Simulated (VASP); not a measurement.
# Al5Cu (P-6m2) in VASP: a series of runs

Al5Cu is run at these levels: PBE; tasks: single point.

Everything below comes from runs of VASP 6.6.1. Logs are shortened: lines on timing, memory, paths and dates and some standing lists are left out, and cuts for length are marked.

### 1 The cell of the first run

It takes space group P-6m2 (No. 187, hexagonal). The conventional cell has a = 2.835 Å, b = 2.835 Å, c = 13.516 Å, α = 90.00°, β = 90.00°, γ = 120.00°. Al (site symmetry 3m) has 3 Cu at 2.61 Å and 9 Al at 2.84 to 2.87 Å within 3.4 Å. Within 3.7 Å of Al (site symmetry -6m2) lie 12 Al at 2.84 to 2.88 Å. Within 3.7 Å of Al (site symmetry 3m) lie 12 Al at 2.84 to 2.88 Å. Within 3.4 Å of Cu (site symmetry -6m2) lie 6 Al at 2.61 Å and 6 Cu at 2.84 Å.

### 2 Single point, PBE

Contents of INCAR:

```
  ALGO = Normal
  EDIFF = 1E-6
  ENCUT = 520
  GGA = PE
  ISIF = 2
  ISMEAR = 0
  LASPH = T
  LCHARG = F
  LREAL = F
  LWAVE = F
  NBANDS = 22
  NELM = 60
  PREC = Accurate
  SIGMA = 0.1
```

Contents of KPOINTS:

```
k-points
0
Gamma
  6 6 2
```

Contents of POSCAR:

```
Al5Cu
1.0
    2.8352738000      0.0000000000      0.0000000000
   -1.4176369000      2.4554192000      0.0000000000
    0.0000000000      0.0000000000     13.5161159000
Al Cu
5 1
Direct
    0.3333333000      0.6666667000      0.6503960000
    0.3333333000      0.6666667000      0.0000000000
    0.3333333000      0.6666667000      0.3496040000
    0.6666667000      0.3333333000      0.8245320000
    0.6666667000      0.3333333000      0.1754680000
    0.6666667000      0.3333333000      0.5000000000
```

Potentials or basis: VASP PAW PBE potentials, release 64 (Al, Cu).

On the command line:

```console
cat potpaw_PBE.64/Al/POTCAR potpaw_PBE.64/Cu/POTCAR > POTCAR
mpirun -np 1 vasp_std > vasp.out
```

OUTCAR:

```text
EDIFF = 1E-6
   ENCUT = 520
   GGA = PE
   ISIF = 2
   ISMEAR = 0
   LASPH = T
   LREAL = F
   NELM = 60
   PREC = Accurate

 ion  position               nearest neighbor table
   1  0.333  0.667  0.650-   6 2.61   6 2.61   6 2.61   4 2.87   4 2.87   4 2.87
   2  0.333  0.667  0.000-   4 2.88   5 2.88   4 2.88   5 2.88   4 2.88   5 2.88
   3  0.333  0.667  0.350-   6 2.61   6 2.61   6 2.61   5 2.87   5 2.87   5 2.87
   4  0.667  0.333  0.825-   1 2.87   1 2.87   1 2.87   2 2.88   2 2.88   2 2.88
   5  0.667  0.333  0.175-   3 2.87   3 2.87   3 2.87   2 2.88   2 2.88   2 2.88
   6  0.667  0.333  0.500-   1 2.61   3 2.61   1 2.61   3 2.61   1 2.61   3 2.61

  LATTYP: Found a hexagonal cell.
 ALAT       =     2.8352738000
 C/A-ratio  =     4.7671289806

  Lattice vectors:

 A1 = (   2.8352738000,   0.0000000000,   0.0000000000)
 A2 = (  -1.4176369000,   2.4554192000,   0.0000000000)
 A3 = (   0.0000000000,   0.0000000000,  13.5161159000)

Analysis of symmetry for initial positions (statically):
=====================================================================
 Subroutine PRICEL returns:
 Original cell was already a primitive cell.

 Routine SETGRP: Setting up the symmetry group for a
 hexagonal supercell.

 Subroutine GETGRP returns: Found 12 space group operations
 (whereof 12 operations were pure point group operations)
 out of a pool of 24 trial point group operations.

The static configuration has the point symmetry D_3h.

Analysis of symmetry for dynamics (positions and initial velocities):
=====================================================================
 Subroutine PRICEL returns:
 Original cell was already a primitive cell.

 Routine SETGRP: Setting up the symmetry group for a
 hexagonal supercell.

 Subroutine GETGRP returns: Found 12 space group operations
 (whereof 12 operations were pure point group operations)
 out of a pool of 24 trial point group operations.

The dynamic configuration has the point symmetry D_3h.

 Subroutine INISYM returns: Found 12 space group operations
 (whereof 12 operations are pure point group operations),
 and found     1 'primitive' translations

----------------------------------------------------------------------------------------

                                     Primitive cell

  volume of cell :      94.0963

  direct lattice vectors                    reciprocal lattice vectors
     2.835273800  0.000000000  0.000000000     0.352699623  0.203631217  0.000000000
[... 86 lines left out ...]
   NSW    =      0    number of steps for IOM
   IBRION =     -1    ionic relax: 0-MD 1-quasi-New 2-CG
   NFREE  =      0    steps in history (QN), initial steepest desc. (CG)
   ISIF   =      2    stress and relaxation
   ISYM   =      2    0-nonsym 1-usesym 2-fastsym
   POTIM  = 0.5000    time-step for ionic-motion
   TEBEG  =    0.0;   TEEND  =   0.0 temperature during run
   PSTRESS=    0.0 pullay stress
   NELECT =      26.0000    total number of electrons
   NUPDOWN=      -1.0000    fix difference up-down
   EMIN   =  10.00;   EMAX   =-10.00  energy-range for DOS
   EFERMI =   0.00;   METHOD = LEGACY
   ISMEAR =     0;   SIGMA  =   0.10  broadening in eV -4-tet -1-fermi 0-gaus
   EFERMI_NEDOS =   21; number of points for ismear=-14 and -15
   IALGO  =     38    algorithm
   IMIX   =      4    mixing-type and parameters
     AMIX     =   0.40;   BMIX     =  1.00
     AMIX_MAG =   1.60;   BMIX_MAG =  1.00
  volume/ion in A,a.u.               =      15.68       105.83
  Fermi-wavevector in a.u.,A,eV,Ry     =   1.066289  2.014995 15.469458  1.136973
  Thomas-Fermi vector in A             =   2.201869
   LORBIT       =      0    0 simple, 1 ext, 2 COOP (PROOUT), +10 PAW based schemes
   GGA     = PE    functional components
   LHFCALC =     F    Hartree Fock is set to
   AEXX    =    0.0000 exact exchange contribution
   IVDW    =     0    specifies the selected vdW correction
   LEPSILON=     F    determine dielectric tensor
   LRPA    =     F    only Hartree local field effects (RPA)
 non-spin polarized calculation
 Gauss-broadening in eV      SIGMA  =   0.10
  energy-cutoff  :      520.00
  volume of cell :       94.10
 maximum number of plane-waves:      2560
 NGX is ok and might be reduce to    24
   NGX = 11   NGY = 11   NGZ = 51

 number of electron      26.0000003 magnetization

 Free energy of the ion-electron system (eV)
  ---------------------------------------------------
  ext. energy  EPLUGINS =         0.00000000
  ---------------------------------------------------
  free energy    TOTEN  =       -22.58905960 eV

  energy without entropy =      -22.56972590  energy(sigma->0) =      -22.57939275

 E-fermi :   8.0764     XC(G=0): -10.5220

 val. band max:        8.0745877097   @ k =   0.3333   0.3333   0.0000
 cond. band min:       8.1148862444   @ k =   0.5000   0.0000   0.5000
 fundamental gap:      0.0402985347
 Fermi energy:         8.0763788182

 k-point     1 :       0.0000    0.0000    0.0000
  band No.  band energies     occupation
      1      -3.0314      2.00000
      2      -2.3712      2.00000
      3      -2.0061      2.00000
      4       0.0301      2.00000
      5       0.4867      2.00000
      6       3.3834      2.00000
[... 339 lines left out ...]
     21      10.2847      0.00000
     22      10.8954      0.00000

------------------------ aborting loop because EDIFF is reached ----------------------------------------

  FORCE on cell =-STRESS in cart. coord.  units (eV):
  Direction    XX          YY          ZZ          XY          YZ          ZX
  --------------------------------------------------------------------------------------
  -------------------------------------------------------------------------------------
  Total        0.6137677      0.6137677      0.2042738      0.0000000      0.0000000     -0.0000000
  in kB       10.4506192     10.4506197      3.4781695      0.0000000      0.0000000     -0.0000000
  external PRESSURE =       8.1264695 kB  Pullay stress =       0.0000000 kB

 VOLUME and BASIS-vectors are now :
 -----------------------------------------------------------------------------
  energy-cutoff  :      520.00
  volume of cell :       94.10
      direct lattice vectors                 reciprocal lattice vectors
     2.835273800  0.000000000  0.000000000     0.352699623  0.203631217  0.000000000
    -1.417636900  2.455419200  0.000000000     0.000000000  0.407262434  0.000000000
     0.000000000  0.000000000 13.516115900     0.000000000  0.000000000  0.073985752

 POSITION                                       TOTAL-FORCE (eV/Angst)
 -----------------------------------------------------------------------------------
     -0.00000      1.63695      8.79083         0.000000     -0.000000      0.129481
     -0.00000      1.63695      0.00000         0.000000      0.000000      0.000000
     -0.00000      1.63695      4.72529         0.000000     -0.000000     -0.129481
      1.41764      0.81847     11.14447         0.000000     -0.000000     -0.092170
      1.41764      0.81847      2.37165         0.000000     -0.000000      0.092170
      1.41764      0.81847      6.75806        -0.000000     -0.000000      0.000000
 -----------------------------------------------------------------------------------
    total drift:                               -0.000031      0.000017      0.000000

  FREE ENERGIE OF THE ION-ELECTRON SYSTEM (eV)
  ---------------------------------------------------
  free  energy   TOTEN  =       -22.5890595977 eV

  energy  without entropy=      -22.5697258995  energy(sigma->0) =      -22.57939275
```

stdout:

```text
POSCAR found type information on POSCAR AlCu
 POSCAR found :  2 types and       6 ions
 scaLAPACK will be used
 LDA part: xc-table for (Slater+PW92), standard interpolation
 POSCAR, INCAR and KPOINTS ok, starting setup
 FFT: planning ... GRIDC
 FFT: planning ... GRID_SOFT
 FFT: planning ... GRID
 WAVECAR not read
 entering main loop
```

Run time: 35 s. Hardware: 1 thread of Intel Xeon Platinum 8488C (Sapphire Rapids), shared host; peak memory 0.23 GiB.

Results:

```yaml
Free_energy: -22.5891 eV
Pressure: 0.8 GPa
Largest_force: 0.129 eV/Å
Band_gap_on_the_k_mesh: zero (band 13 reaches 10.78 eV, above the bottom of band 14 at 6.92 eV)
```

Forces on the atoms (eV/Å):
```
Al   0.000  0.000  0.129
Al   0.000  0.000  0.000
Al   0.000  0.000 -0.129
Al   0.000  0.000 -0.092
Al   0.000  0.000  0.092
Cu   0.000  0.000  0.000
```

Caveat: the k points lie up to 0.43 Å⁻¹ apart.

### 3 Single point, PBE

Contents of INCAR:

```
SYSTEM = Al5Cu
ALGO = Fast
EDIFF = 1E-6
ENCUT = 520
GGA = PE
ISIF = 2
ISMEAR = 0
LASPH = .TRUE.
LCHARG = .TRUE.
LELF = .TRUE.
LREAL = .FALSE.
LVHAR = .TRUE.
LWAVE = .FALSE.
NBANDS = 22
NELM = 80
PREC = Accurate
SIGMA = 0.1
```

Contents of KPOINTS:

```
k-points
0
G
  18 18 4
  0 0 0
```

Contents of POSCAR:

```
Al5Cu
1.0
    2.8352738361      0.0000000000      0.0000000000
   -1.4176369180      2.4554191687      0.0000000000
    0.0000000000      0.0000000000     13.5161159000
Al Cu
5 1
Direct
    0.3333333333      0.6666666667      0.6503960000
    0.3333333333      0.6666666667      0.0000000000
    0.3333333333      0.6666666667      0.3496040000
    0.6666666667      0.3333333333      0.8245320000
    0.6666666667      0.3333333333      0.1754680000
    0.6666666667      0.3333333333      0.5000000000
```

Potentials or basis: VASP PAW PBE potentials, release 64 (Al, Cu).

On the command line:

```console
cat potpaw_PBE.64/Al/POTCAR potpaw_PBE.64/Cu/POTCAR > POTCAR
mpirun -np 1 vasp_std > vasp.out
```

Run time: 5.9 min. Hardware: 1 thread of Intel Xeon Platinum 8259CL at 2.50GHz (Skylake/Cascade Lake), shared host; peak memory 0.37 GiB.

It converged, with:

```yaml
Free_energy: -22.4700 eV
Pressure: 0.1 GPa
Largest_force: 0.018 eV/Å
Band_gap_on_the_k_mesh: zero (band 13 reaches 10.79 eV, above the bottom of band 14 at 6.92 eV)
```

Forces in eV/Å, atoms in the order of the input:
```
Al   0.000  0.000  0.018
Al   0.000  0.000  0.000
Al   0.000  0.000 -0.018
Al   0.000  0.000  0.001
Al   0.000  0.000 -0.001
Cu   0.000  0.000  0.000
```

Stress tensor (GPa, compression positive):
```
0.08 0.00 0.00
0.00 0.08 0.00
0.00 0.00 0.18
```

Levels at points of the mesh, in eV from the Fermi level:
```csv
k point,band 10,band 11,band 12,band 13,band 14,band 15,band 16,band 17
"(0.00, 0.00, 0.00)",-3.15,-3.15,-2.80,1.42,2.29,8.02,8.73,11.05
"(0.50, 0.00, 0.00)",-2.66,-2.61,-2.05,-1.59,-1.11,-0.53,1.46,2.23
"(0.00, 0.00, 0.50)",-3.15,-3.15,-1.50,-0.49,4.62,5.39,11.07,11.11
"(0.50, 0.00, 0.50)",-3.03,-2.61,-2.47,-1.60,-0.30,0.07,0.58,0.82
```

### 4 Single point, PBE

Contents of INCAR:

```
SYSTEM = Al5Cu
  PREC = Accurate
  ENCUT = 520
  EDIFF = 1E-6
  ISMEAR = 0
  SIGMA = 0.2
  LREAL = .FALSE.
  LASPH = .TRUE.
  NELM = 60
  ALGO = Fast
  ISIF = 2
  LWAVE = .FALSE.
  LCHARG = .FALSE.
  GGA = PE
  NBANDS = 38
```

Contents of KPOINTS:

```
regular mesh
0
G
  8 4 2
  0 0 0
```

Contents of POSCAR:

```
Al5Cu
1.0
    1.4176369180     -2.4554191687      0.0000000000
   -4.2529107541     -2.4554191687      0.0000000000
    0.0000000000      0.0000000000    -13.5161159000
Al Cu
10 2
Direct
    0.5000000000      0.8333333333      0.3496040000
    1.0000000000      0.3333333333      0.3496040000
    0.5000000000      0.8333333333      0.0000000000
    1.0000000000      0.3333333333      0.0000000000
    0.5000000000      0.8333333333      0.6503960000
    1.0000000000      0.3333333333      0.6503960000
    1.0000000000      0.6666666667      0.1754680000
    0.5000000000      0.1666666667      0.1754680000
    1.0000000000      0.6666666667      0.8245320000
    0.5000000000      0.1666666667      0.8245320000
    1.0000000000      0.6666666667      0.5000000000
    0.5000000000      0.1666666667      0.5000000000
```

On the command line:

```console
cat potpaw_PBE.64/Al/POTCAR potpaw_PBE.64/Cu/POTCAR > POTCAR
mpirun -np 1 vasp_std > vasp.out
```

Wall time 5.9 min (1 thread of Intel Xeon Platinum 8259CL at 2.50GHz (Skylake/Cascade Lake), shared host); peak memory 0.4 GiB.

The run converged. Its results:

```
Free energy            : -44.7930 eV
Pressure               : 0.3 GPa
Largest force          : 0.106 eV/Å
Band gap on the k mesh : zero (band 26 reaches 10.68 eV, above the bottom of band 27 at 6.92 eV)
```

Forces in eV/Å, atoms in the order of the input:
```
Al  -0.006 -0.004  0.106
Al  -0.006 -0.004  0.106
Al   0.005  0.003  0.000
Al   0.005  0.003  0.000
Al  -0.006 -0.004 -0.106
Al  -0.006 -0.004 -0.106
Al   0.001  0.001  0.017
Al   0.001  0.001  0.017
Al   0.001  0.001 -0.017
Al   0.001  0.001 -0.017
Cu   0.005  0.003  0.000
Cu   0.005  0.003  0.000
```

Stress tensor (GPa, compression positive):
```
 1.32  0.43  0.00
 0.43  0.82  0.00
 0.00  0.00 -1.21
```

Levels at points of the mesh, in eV from the Fermi level:
```
           k point  band 22  band 23  band 24  band 25  band 26  band 27  band 28  band 29  band 30  band 31
(0.00, 0.00, 0.00)    -2.66    -2.65    -2.02    -1.57    -1.09    -0.52     1.45     1.48     2.25     2.31
(0.50, 0.00, 0.00)    -0.68    -0.52    -0.52    -0.04    -0.04     0.06     0.06     0.45     0.45     0.80
(0.00, 0.50, 0.00)    -2.16    -1.71    -1.71     2.43     2.43     2.64     2.64     3.06     3.06     3.27
(0.50, 0.50, 0.00)    -2.65    -2.02    -2.02    -1.57    -1.57    -1.09    -1.09    -0.52    -0.52     1.48
(0.00, 0.00, 0.50)    -2.65    -2.45    -1.60    -1.47    -0.47    -0.27     0.10     0.60     0.84     4.19
(0.50, 0.00, 0.50)    -1.08    -0.48    -0.48    -0.10    -0.10    -0.08    -0.08    -0.05    -0.05     0.80
(0.00, 0.50, 0.50)    -3.09     0.12     0.12     0.70     0.70     2.48     2.48     2.88     2.88     3.86
(0.50, 0.50, 0.50)    -2.65    -2.45    -2.45    -1.60    -1.60    -0.27    -0.27     0.10     0.10     0.60
```

### 5 The runs side by side

```tsv
cell	k mesh	smearing	gap on the mesh (eV)	pressure (GPa)	largest force (eV/Å)
a = 2.835, b = 2.835, c = 13.516 Å, angles 90.0, 90.0, 120.0°, 6 atoms	6 × 6 × 2	gaussian 0.1 eV	none	0.8	0.13
a = 2.835, b = 2.835, c = 13.516 Å, angles 90.0, 90.0, 120.0°, 6 atoms	18 × 18 × 4	gaussian 0.1 eV	none	0.1	0.02
a = 2.835, b = 4.911, c = 13.516 Å, 12 atoms	8 × 4 × 2	gaussian 0.2 eV	none	0.3	0.11
```

Alike in all rows: task single point; level PBE; potentials or basis VASP PAW PBE potentials, release 64 (Al, Cu); no spin polarisation; cutoff (eV) 520.

Caveats: some runs use coarse meshes.

Absolute energies hang on the potentials; compare differences alone.
